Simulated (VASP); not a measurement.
A run of VASP 6.6.1 is set up as follows.

POSCAR

```
ReP
1.0
    0.0000000000      2.4458509780      2.4458509780
    2.4458509780      0.0000000000      2.4458509780
    2.4458509780      2.4458509780      0.0000000000
Re P
1 1
Direct
    0.5245313392      0.4754686608      0.5245313392
    0.0000000000      0.0000000000      0.0000000000
```

File INCAR.step1:

```
SYSTEM = ReP
PREC = Accurate ; ENCUT = 520
ISMEAR = 0 ; SIGMA = 0.05
LREAL = .FALSE. ; LASPH = .TRUE.
NELM = 80 ; NBANDS = 13
GGA = PE ; ALGO = Normal
EDIFF = 1E-4 ; LWAVE = .TRUE.
LCHARG = .FALSE.
```

Contents of INCAR.step2:

```
SYSTEM = ReP
PREC = Accurate ; ENCUT = 520
EDIFF = 1E-6 ; ISMEAR = 0
SIGMA = 0.05 ; LREAL = .FALSE.
LASPH = .TRUE. ; NELM = 80
ALGO = Normal ; ISIF = 2
LWAVE = .FALSE. ; LCHARG = .FALSE.
METAGGA = R2SCAN ; LMIXTAU = .TRUE.
NBANDS = 13 ; ISTART = 1
```

The input KPOINTS:

```
Automatic mesh
0
G
  12 12 12
  0 0 0
```

Potentials or basis: VASP PAW PBE potentials, release 64 (Re, P).

Command:

```console
$ cat potpaw_PBE.64/Re/POTCAR potpaw_PBE.64/P/POTCAR > POTCAR
$ cp INCAR.step1 INCAR
$ mpirun -np 1 vasp_std > vasp.out
$ cp INCAR.step2 INCAR
$ mpirun -np 1 vasp_std > vasp.out
```

(1) Estimate the largest force.

(2) What does it give for the band gap on the k mesh?

(3) Predict the pressure.

Answers

(1) 0.007 eV/Å.

(2) zero (bands 6 and 7 overlap by 0.82 eV).

(3) 2.6 GPa.

Caveat: the stress differs along the axes, from 0 to 8 GPa; the PAW data sets were made with another functional, which shifts forces and pressure a little; spin-orbit coupling is left out, which moves the levels of the heavy elements.

Cost: the r2SCAN single point behind this (2 atoms in its input) took 2 min on one MPI rank of Intel Xeon 6975P-C (Granite Rapids). The host was shared, so the time is rough.
